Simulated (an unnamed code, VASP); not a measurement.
## One calculation of MgSe, two programs

The input INCAR:

```
PREC = Accurate
ENCUT = 520
EDIFF = 1E-6
ISMEAR = 0
SIGMA = 0.02
LREAL = False
LASPH = True
NELM = 120
ALGO = Normal
ISIF = 2
LWAVE = False
LCHARG = True
LDIPOL = True
IDIPOL = 3
DIPOL = 0.5 0.5 0.500
GGA = PE
IVDW = 12
LELF = True
LVHAR = True
LVACPOTAV = True
NBANDS = 11
GGA_COMPAT = False
NELMDL = -8
```

The input KPOINTS:

```
Automatic mesh
0
Gamma
  6 6 1
```

Contents of POSCAR:

```
MgSe
1.0
    4.0830000000      0.0000000000      0.0000000000
   -2.0415000000      3.5359817237      0.0000000000
    0.0000000000      0.0000000000     28.0000000000
Mg Se
1 1
Direct
    0.3333333333      0.6666666667      0.5051071429
    0.6666666667      0.3333333333      0.4948928571
```

Input for the unnamed code:

```yaml
crystal:
  lattice:
    - [4.083, 0.0, 0.0]
    - [-2.0415, 3.5359817237, 0.0]
    - [0.0, 0.0, 28.0]
  atoms:
    - { symbol: Mg, position: [0.3333333333, 0.6666666667, 0.5051071429] }
    - { symbol: Se, position: [0.6666666667, 0.3333333333, 0.4948928571] }
  periodic: [true, true, false]
basis:
  ecutwfc: 420
kpoints:
  mp_grid: { grid: [6, 6, 1] }
hamiltonian:
  xc: pbe
  dispersion: d3bj
scf:
  occupations: { method: gaussian, width: 0.02 }
output:
  forces: true
  stress: true
  eigenvalues: true
```

Alike in both runs: task single point; functional PBE; dispersion D3(BJ); k mesh 6 × 6 × 1; occupations gaussian, width 0.02 eV; no spin polarisation.

|  | VASP | unnamed code |
| --- | --- | --- |
| version | VASP 6.6.1 | unnamed code |
| potentials or method | VASP PAW PBE potentials, release 64 (Mg, Se) | scalar-relativistic, plane waves, PAW |
| plane-wave cutoff (eV) | 520 | 420 |
| valence electrons in the cell | 8 | 26 |

|  | VASP | unnamed code | unnamed code less VASP |
| --- | --- | --- | --- |
| gap on the k mesh at the Fermi level (eV) | 3.26 | 3.26 | +0.003 |
| least direct gap on the mesh (eV) | 3.52 | 3.52 | +0.004 |
| rms of the force components (eV/Å) | 0.047 | 0.048 | +0.0003 |

Atom by atom the forces differ by 0.000 eV/Å (rms over components). VASP's potentials hold 8 valence electrons a cell and the unnamed code's 26, so a difference there can come from the potentials and not from the codes.

Time and hardware:

- unnamed code: 4.8 s of wall time on 1 thread of an Arm Neoverse V1, started by `dft run input.yaml --threads 1 --pin off --max-ram 3072MiB --backend cpu --events-out ev --progress --plain --runs-dir out`.

Each run was timed once on a host shared with other jobs, which can slow it. A run may also have computed things that aren't shown. The unnamed code was a development build.
